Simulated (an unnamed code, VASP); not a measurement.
Ge3Cl: VASP beside the unnamed code

```xyz
4
Lattice="0.0000 3.7761 3.7761 3.7761 0.0000 3.7761 3.7761 3.7761 0.0000" Properties=species:S:1:pos:R:3 pbc="T T T"
Ge    3.7761    3.7761    3.7761
Ge    1.8881    1.8881    1.8881
Ge    5.6642    5.6642    5.6642
Cl    0.0000    0.0000    0.0000
```

Change from the starting cell: species swapped into the GdMg3 type (Fm-3m, No. 225).

Alike in both runs: task relaxation of cell and atoms; functional PBE; k mesh 4 × 4 × 4; occupations gaussian, width 0.1 eV; no spin polarisation.

|  | VASP | unnamed code |
| --- | --- | --- |
| version | VASP 6.6.1 | unnamed code |
| potentials or method | VASP PAW PBE potentials, release 64 (Ge_d, Cl), cutoff 600 eV | scalar-relativistic, plane waves, PAW |
| valence electrons in the cell | 49 | 49 |

VASP gave:

* gap on the k mesh at the Fermi level, each at its own relaxed structure (eV): none
* relaxed volume (Å³/atom): 20.21
* relaxed cell length with the largest relative difference (Å): 4.853

Task: Estimate the unnamed code's values.

Result: gap on the k mesh at the Fermi level, each at its own relaxed structure (eV): none; relaxed volume (Å³/atom): 20.08; relaxed cell length with the largest relative difference (Å): 4.843.

A gap of «none» marks a metal or a gap that the smearing closes.

The k mesh is coarse, so the values compare programs but aren't converged. Noted on VASP's run: the volume moved by over 15 %.

Run times:

- unnamed code: 7.1 s of wall time on 1 thread of an Arm Neoverse V2, started by `dft run input.yaml --threads 1 --pin off --max-ram 2048MiB --backend cpu --events-out ev --progress --plain --runs-dir out`.

Each time is that of a single run on a shared host, so it is rough. The unnamed code's time covers its whole relaxation, of 5 steps. The unnamed code was a development build. These times show the scale of the cost.
